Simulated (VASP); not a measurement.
# Ag (P6_3/mmc) in VASP: a series of runs

The runs below take Ag through single point, with r2SCAN.

Everything below comes from runs of VASP 6.6.1. Logs are shortened: lines on timing, memory, paths and dates and some standing lists are left out, and cuts for length are marked.

## (1) The cell of the first run

It takes space group P6_3/mmc (No. 194, hexagonal). The conventional cell has a = 2.986 Å, b = 2.986 Å, c = 4.491 Å, α = 90.00°, β = 90.00°, γ = 120.00°. Within 3.7 Å of Ag (site symmetry -6m2) lie 12 Ag at 2.83 to 2.99 Å.

This isn't the form of Ag at room conditions, which is fcc.

## (2) Single point, r2SCAN

Contents of POSCAR:

```
Ag
1.0
    2.9855327220      0.0000000000      0.0000000000
   -1.4927663610      2.5855471811      0.0000000000
    0.0000000000      0.0000000000      4.4911256488
Ag
2
Direct
    0.3333333333      0.6666666667      0.2500000000
    0.6666666667      0.3333333333      0.7500000000
```

Contents of INCAR.step1:

```
SYSTEM = Ag
PREC = Accurate
ENCUT = 520
ISMEAR = 0
SIGMA = 0.15
LREAL = .FALSE.
LASPH = .TRUE.
NELM = 100
NBANDS = 18
GGA = PE
ALGO = Normal
EDIFF = 1E-4
LWAVE = .TRUE.
LCHARG = .FALSE.
```

Contents of INCAR.step2:

```
SYSTEM = Ag
PREC = Accurate
ENCUT = 520
EDIFF = 1E-6
ISMEAR = 0
SIGMA = 0.15
LREAL = .FALSE.
LASPH = .TRUE.
NELM = 100
ALGO = Normal
ISIF = 2
LWAVE = .FALSE.
LCHARG = .FALSE.
METAGGA = R2SCAN
LMIXTAU = .TRUE.
NBANDS = 18
ISTART = 1
```

Contents of KPOINTS:

```
Automatic mesh
0
G
  24 24 14
  0 0 0
```

Potentials or basis: VASP PAW PBE potentials, release 64 (Ag).

Started as:

```sh
> cat potpaw_PBE.64/Ag/POTCAR > POTCAR
> cp INCAR.step1 INCAR
> mpirun -np 1 vasp_std > vasp.out
> cp INCAR.step2 INCAR
> mpirun -np 1 vasp_std > vasp.out
```

OUTCAR:

```text
SYSTEM = Ag
   PREC = Accurate
   ENCUT = 520
   EDIFF = 1E-6
   ISMEAR = 0
   LREAL = .FALSE.
   LASPH = .TRUE.
   NELM = 100
   ISIF = 2
   METAGGA = R2SCAN
   ISTART = 1

 ion  position               nearest neighbor table
   1  0.333  0.667  0.250-   2 2.83   2 2.83   2 2.83   2 2.83   2 2.83   2 2.83
   2  0.667  0.333  0.750-   1 2.83   1 2.83   1 2.83   1 2.83   1 2.83   1 2.83

  LATTYP: Found a hexagonal cell.
 ALAT       =     2.9855327220
 C/A-ratio  =     1.5042962402

  Lattice vectors:

 A1 = (   2.9855327220,   0.0000000000,   0.0000000000)
 A2 = (  -1.4927663610,   2.5855471811,   0.0000000000)
 A3 = (   0.0000000000,   0.0000000000,   4.4911256488)

Analysis of symmetry for initial positions (statically):
=====================================================================
 Subroutine PRICEL returns:
 Original cell was already a primitive cell.

 Routine SETGRP: Setting up the symmetry group for a
 hexagonal supercell.

 Subroutine GETGRP returns: Found 24 space group operations
 (whereof 12 operations were pure point group operations)
 out of a pool of 24 trial point group operations.

The static configuration has the point symmetry D_3d.
 The point group associated with its full space group is D_6h.

Analysis of symmetry for dynamics (positions and initial velocities):
=====================================================================
 Subroutine PRICEL returns:
 Original cell was already a primitive cell.

 Routine SETGRP: Setting up the symmetry group for a
 hexagonal supercell.

 Subroutine GETGRP returns: Found 24 space group operations
 (whereof 12 operations were pure point group operations)
 out of a pool of 24 trial point group operations.

The dynamic configuration has the point symmetry D_3d.
 The point group associated with its full space group is D_6h.

 Subroutine INISYM returns: Found 24 space group operations
 (whereof 12 operations are pure point group operations),
 and found     1 'primitive' translations

----------------------------------------------------------------------------------------

                                     Primitive cell

  volume of cell :      34.6681

  direct lattice vectors                    reciprocal lattice vectors
     2.985532722  0.000000000  0.000000000     0.334948598  0.193382663  0.000000000
    -1.492766361  2.585547181  0.000000000     0.000000000  0.386765327  0.000000000
     0.000000000  0.000000000  4.491125649     0.000000000  0.000000000  0.222661328

  length of vectors
     2.985532722  2.985532722  4.491125649     0.386765327  0.386765327  0.222661328

  position of ions in fractional coordinates (direct lattice)
     0.333333333  0.666666667  0.250000000
     0.666666667  0.333333333  0.750000000

  ion indices of the primitive-cell ions
   primitive index   ion index
                 1           1
                 2           2

----------------------------------------------------------------------------------------

 KPOINTS: Automatic mesh

Automatic generation of k-mesh.
 Grid dimensions read from file:
 generate k-points for:   24   24   14

 Generating k-lattice:

  Cartesian coordinates                     Fractional coordinates (reciprocal lattice)
     0.013956192  0.008057611  0.000000000     0.041666667 -0.000000000  0.000000000
     0.000000000  0.016115222  0.000000000     0.000000000  0.041666667  0.000000000
     0.000000000  0.000000000  0.015904381     0.000000000  0.000000000  0.071428571

  Length of vectors
     0.016115222  0.016115222  0.015904381

  Shift w.r.t. Gamma in fractional coordinates (k-lattice)
     0.000000000  0.000000000  0.000000000

 Subroutine IBZKPT returns following result:
 ===========================================

 Found    488 irreducible k-points:

 Following reciprocal coordinates:
            Coordinates               Weight
  0.000000  0.000000  0.000000      1.000000
  0.041667  0.000000  0.000000      6.000000
  0.083333  0.000000  0.000000      6.000000
  0.125000  0.000000  0.000000      6.000000
  0.166667  0.000000  0.000000      6.000000
  0.208333  0.000000  0.000000      6.000000
[... 16 lines left out ...]
  0.416667  0.041667  0.000000     12.000000
  0.458333  0.041667  0.000000     12.000000
 [... further k-points ...]
   k-points           NKPTS =    488   k-points in BZ     NKDIM =    488   number of bands    NBANDS=     18
   number of dos      NEDOS =    301   number of ions     NIONS =      2
   total plane-waves  NPLWV =  20736
   dimension x,y,z NGX =    24 NGY =   24 NGZ =   36
   dimension x,y,z NGXF=    48 NGYF=   48 NGZF=   72
   ions per type =               2
   NGX,Y,Z   is equivalent  to a cutoff of  13.36, 13.36, 13.33 a.u.
   NGXF,Y,Z  is equivalent  to a cutoff of  26.73, 26.73, 26.65 a.u.
 SYSTEM =  Ag
   PREC   = accura    normal or accurate (medium, high low for compatibility)
   ISTART =      1    job   : 0-new  1-cont  2-samecut
   ICHARG =      0    charge: 1-file 2-atom 10-const
   ISPIN  =      1    spin polarized calculation?
   LNONCOLLINEAR =      F non collinear calculations
   LSORBIT =      F    spin-orbit coupling
   LASPH  =      T    aspherical Exc in radial PAW
   ENCUT  =  520.0 eV  38.22 Ry    6.18 a.u.   5.55  5.55  8.35*2*pi/ulx,y,z
   NELM   =    100;   NELMIN=  2; NELMDL=  0     # of ELM steps
   EDIFF  = 0.1E-05   stopping-criterion for ELM
   LREAL  =      F    real-space projection
   EDIFFG = 0.1E-04   stopping-criterion for IOM
   NSW    =      0    number of steps for IOM
   IBRION =     -1    ionic relax: 0-MD 1-quasi-New 2-CG
   NFREE  =      0    steps in history (QN), initial steepest desc. (CG)
   ISIF   =      2    stress and relaxation
   ISYM   =      2    0-nonsym 1-usesym 2-fastsym
   POTIM  = 0.5000    time-step for ionic-motion
   TEBEG  =    0.0;   TEEND  =   0.0 temperature during run
   PSTRESS=    0.0 pullay stress
   NELECT =      22.0000    total number of electrons
   NUPDOWN=      -1.0000    fix difference up-down
   EMIN   =  10.00;   EMAX   =-10.00  energy-range for DOS
   EFERMI =   0.00;   METHOD = LEGACY
   ISMEAR =     0;   SIGMA  =   0.15  broadening in eV -4-tet -1-fermi 0-gaus
   EFERMI_NEDOS =   21; number of points for ismear=-14 and -15
   IALGO  =     38    algorithm
   IMIX   =      4    mixing-type and parameters
     AMIX     =   0.40;   BMIX     =  1.00
     AMIX_MAG =   1.60;   BMIX_MAG =  1.00
  volume/ion in A,a.u.               =      17.33       116.98
  Fermi-wavevector in a.u.,A,eV,Ry     =   1.406822  2.658509 26.927954  1.979149
  Thomas-Fermi vector in A             =   2.529144
   LORBIT       =      0    0 simple, 1 ext, 2 COOP (PROOUT), +10 PAW based schemes
   METAGGA = R2SCAN    functional components
   LHFCALC =     F    Hartree Fock is set to
   AEXX    =    0.0000 exact exchange contribution
   IVDW    =     0    specifies the selected vdW correction
   LEPSILON=     F    determine dielectric tensor
   LRPA    =     F    only Hartree local field effects (RPA)
 non-spin polarized calculation
 Gauss-broadening in eV      SIGMA  =   0.15
  energy-cutoff  :      520.00
  volume of cell :       34.67
 maximum number of plane-waves:      1000
 NGX is ok and might be reduce to    24

 number of electron      21.9999996 magnetization

 Free energy of the ion-electron system (eV)
  ---------------------------------------------------
  ext. energy  EPLUGINS =         0.00000000
  ---------------------------------------------------
  free energy    TOTEN  =       -42.65962102 eV

  energy without entropy =      -42.65305590  energy(sigma->0) =      -42.65633846

 E-fermi :   8.2571     XC(G=0): -12.8448

 val. band max:        8.2544928586   @ k =   0.3333   0.2083   0.1429
 cond. band min:       8.2621744560   @ k =   0.1250   0.0833   0.2143
 fundamental gap:      0.0076815974
 Fermi energy:         8.2571129227

 k-point     1 :       0.0000    0.0000    0.0000
  band No.  band energies     occupation
      1       0.3738      2.00000
      2       1.5968      2.00000
      3       3.2123      2.00000
      4       3.2123      2.00000
      5       3.4710      2.00000
      6       3.5056      2.00000
[... 10 lines left out ...]
     17      26.4160      0.00000
     18      27.7800      0.00000

 k-point     2 :       0.0417    0.0000    0.0000
  band No.  band energies     occupation
      1       0.4197      2.00000
      2       1.6195      2.00000
      3       3.1669      2.00000
      4       3.2354      2.00000
      5       3.4877      2.00000
      6       3.4902      2.00000
[... 10 lines left out ...]
     17      26.7190      0.00000
     18      27.7785      0.00000

 k-point     3 :       0.0833    0.0000    0.0000
  band No.  band energies     occupation
      1       0.5554      2.00000
      2       1.6837      2.00000
      3       3.0723      2.00000
      4       3.3037      2.00000
      5       3.4313      2.00000
      6       3.4465      2.00000
[... 10 lines left out ...]
     17      27.0660      0.00000
     18      27.7467      0.00000

 k-point     4 :       0.1250    0.0000    0.0000
  band No.  band energies     occupation
      1       0.7735      2.00000
      2       1.7778      2.00000
      3       2.9681      2.00000
      4       3.3290      2.00000
      5       3.3806      2.00000
      6       3.4140      2.00000
[... 375 lines left out ...]
      4       2.8818      2.00000
      5       3.6653      2.00000
      6       3.6771      2.00000
[... 10 lines left out ...]
     17      20.7854      0.00000
     18      24.7658      0.00000

 k-point    23 :       0.4167    0.0417    0.0000
  band No.  band energies     occupation
      1       1.6821      2.00000
      2       2.0222      2.00000
      3       2.0529      2.00000
      4       2.8464      2.00000
      5       3.6503      2.00000
      6       3.7884      2.00000
[... 10 lines left out ...]
     17      19.9619      0.00000
     18      24.5353      0.00000

 k-point    24 :       0.4583    0.0417    0.0000
  band No.  band energies     occupation
      1       1.6542      2.00000
      2       1.9746      2.00000
      3       2.0470      2.00000
      4       2.8283      2.00000
      5       3.6368      2.00000
      6       3.8363      2.00000
[... 10 lines left out ...]
     17      19.4139      0.00000
     18      24.4191      0.00000

 [... further k-points ...]

------------------------ aborting loop because EDIFF is reached ----------------------------------------

  FORCE on cell =-STRESS in cart. coord.  units (eV):
  Direction    XX          YY          ZZ          XY          YZ          ZX
  --------------------------------------------------------------------------------------
  -------------------------------------------------------------------------------------
  Total       -0.3120273     -0.3120273      1.2566414     -0.0000000     -0.0000000      0.0000000
  in kB      -14.4202806    -14.4202806     58.0754317     -0.0000000     -0.0000000      0.0000000
  external PRESSURE =       9.7449568 kB  Pullay stress =       0.0000000 kB

 VOLUME and BASIS-vectors are now :
 -----------------------------------------------------------------------------
  energy-cutoff  :      520.00
  volume of cell :       34.67
      direct lattice vectors                 reciprocal lattice vectors
     2.985532722  0.000000000  0.000000000     0.334948598  0.193382663  0.000000000
    -1.492766361  2.585547181  0.000000000     0.000000000  0.386765327  0.000000000
     0.000000000  0.000000000  4.491125649     0.000000000  0.000000000  0.222661328

 POSITION                                       TOTAL-FORCE (eV/Angst)
 -----------------------------------------------------------------------------------
     -0.00000      1.72370      1.12278         0.000000      0.000000      0.000000
      1.49277      0.86185      3.36834         0.000000     -0.000000      0.000000
 -----------------------------------------------------------------------------------
    total drift:                               -0.000000      0.000000     -0.000000

  FREE ENERGIE OF THE ION-ELECTRON SYSTEM (eV)
  ---------------------------------------------------
  free  energy   TOTEN  =       -42.6596210204 eV

  energy  without entropy=      -42.6530558957  energy(sigma->0) =      -42.65633846
```

Wall time 4.4 min (1 thread of Intel Xeon 6975P-C (Granite Rapids), shared host); peak memory 0.37 GiB.

What came out:

* Free energy: -42.6596 eV
* Pressure: 1.0 GPa
* Band gap on the k mesh: zero (bands 11 and 12 overlap by 7.52 eV)

Stress tensor (GPa, compression positive):
```
-1.44  0.00  0.00
 0.00 -1.44  0.00
 0.00  0.00  5.81
```

Caveat: the stress differs along the axes, from -1 to 6 GPa; the PAW data sets were made with another functional, which shifts forces and pressure a little.

## (3) Single point, r2SCAN

Contents of POSCAR:

```
Ag
1.0
    2.8128951845      0.0000000000      0.0000000000
   -1.4064475922      2.4360386879      0.0000000000
    0.0000000000      0.0000000000      5.0593156685
Ag
2
Direct
    0.3333333333      0.6666666667      0.2500000000
    0.6666666667      0.3333333333      0.7500000000
```

Contents of INCAR.step1:

```
  PREC = Accurate
  ENCUT = 520
  ISMEAR = 0
  SIGMA = 0.15
  LREAL = False
  LASPH = True
  NELM = 100
  NBANDS = 18
  GGA = PE
  ALGO = Normal
  EDIFF = 1E-4
  LWAVE = True
  LCHARG = False
```

Contents of INCAR.step2:

```
  PREC = Accurate
  ENCUT = 520
  EDIFF = 1E-7
  ISMEAR = 0
  SIGMA = 0.15
  LREAL = False
  LASPH = True
  NELM = 100
  ALGO = Normal
  ISIF = 2
  LWAVE = False
  LCHARG = False
  METAGGA = R2SCAN
  LMIXTAU = True
  NBANDS = 18
  ISTART = 1
```

Contents of KPOINTS:

```
Automatic mesh
0
Gamma
  24 24 14
```

Potentials or basis: VASP PAW PBE potentials, release 64 (Ag).

Started as:

```sh
> cat potpaw_PBE.64/Ag/POTCAR > POTCAR
> cp INCAR.step1 INCAR
> mpirun -np 1 vasp_std > vasp.out
> cp INCAR.step2 INCAR
> mpirun -np 1 vasp_std > vasp.out
```

It took 5.3 min on 1 thread of Intel Xeon 6975P-C (Granite Rapids), shared host; peak memory 0.36 GiB.

It converged, with:

| Property | Result |
| --- | --- |
| Free energy | -42.6485 eV |
| Pressure | 1.3 GPa |
| Band gap on the k mesh | zero (bands 11 and 12 overlap by 8.39 eV) |

Stress tensor (GPa, compression positive):
```
 4.50  0.00  0.00
 0.00  4.50  0.00
 0.00  0.00 -5.15
```

Levels at points of the mesh, in eV from the Fermi level:
| k point | band 9 | band 10 | band 11 | band 12 | band 13 | band 14 |
| --- | --- | --- | --- | --- | --- | --- |
| (0.00, 0.00, 0.00) | -4.15 | -3.47 | -3.47 | -0.98 | 2.27 | 16.01 |
| (0.50, 0.00, 0.00) | -3.08 | -3.01 | 0.38 | 1.92 | 6.60 | 6.94 |
| (0.00, 0.00, 0.50) | -3.73 | -3.73 | -3.73 | -3.73 | 9.32 | 9.32 |
| (0.50, 0.00, 0.50) | -3.04 | -3.04 | 0.96 | 0.96 | 4.90 | 4.90 |

Caveat: the stress differs along the axes, from -5 to 5 GPa; the PAW data sets were made with another functional, which shifts forces and pressure a little.
